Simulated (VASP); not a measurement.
Crystal: BN.

```
CELL_PARAMETERS angstrom
2.54000 0.00000 0.00000
-1.27000 2.19970 0.00000
0.00000 0.00000 6.59800
ATOMIC_POSITIONS crystal
B 0.33333 0.66667 0.25000
B 0.66667 0.33333 0.75000
N 0.33333 0.66667 0.75000
N 0.66667 0.33333 0.25000
```

| Item | Value |
| --- | --- |
| Program | VASP 6.6.1 |
| Task | relaxation of cell and atoms |
| Functional | r2SCAN |
| Dispersion | rVV10 |
| Potentials or basis | VASP PAW PBE potentials, release 64 (B, N) |
| Cutoff | 600 eV |
| k mesh | 9 × 9 × 4 |
| Occupations | gaussian, width 0.1 eV |
| Spin | no spin polarisation |

At the start: pressure -10.6 GPa; volume 9.22 Å³/atom.

**Question.** Where does the relaxation end?

**Answer.** Over 3 steps the energy falls by 13.6 meV/atom and the volume is 8.95 Å³/atom (-2.9 %); space group P6_3/mmc (No. 194, to 0.1 Å) before and after.

The path:
```csv
step,energy change (eV),largest force (eV/Å),pressure (GPa),volume (Å³)
1,0.0000,0.0000,-10.62,36.86
2,0.1702,0.0000,24.65,33.68
3,-0.0545,0.0000,-0.50,35.79
```

Final structure:
```
CELL_PARAMETERS angstrom
2.50335 0.00000 0.00000
-1.25168 2.16797 0.00000
0.00000 0.00000 6.59434
ATOMIC_POSITIONS crystal
B 0.33333 0.66667 0.25000
B 0.66667 0.33333 0.75000
N 0.33333 0.66667 0.75000
N 0.66667 0.33333 0.25000
```

Caveat: the PAW data sets were made with another functional, which shifts forces and pressure a little.

The VASP run behind this (4 atoms in its input) took 5.3 min of wall time on one MPI rank of Intel Xeon Platinum 8488C (Sapphire Rapids). Launch command: `mpirun -np 1 vasp_std > vasp.out`. The host was shared with other jobs, which can slow a run.
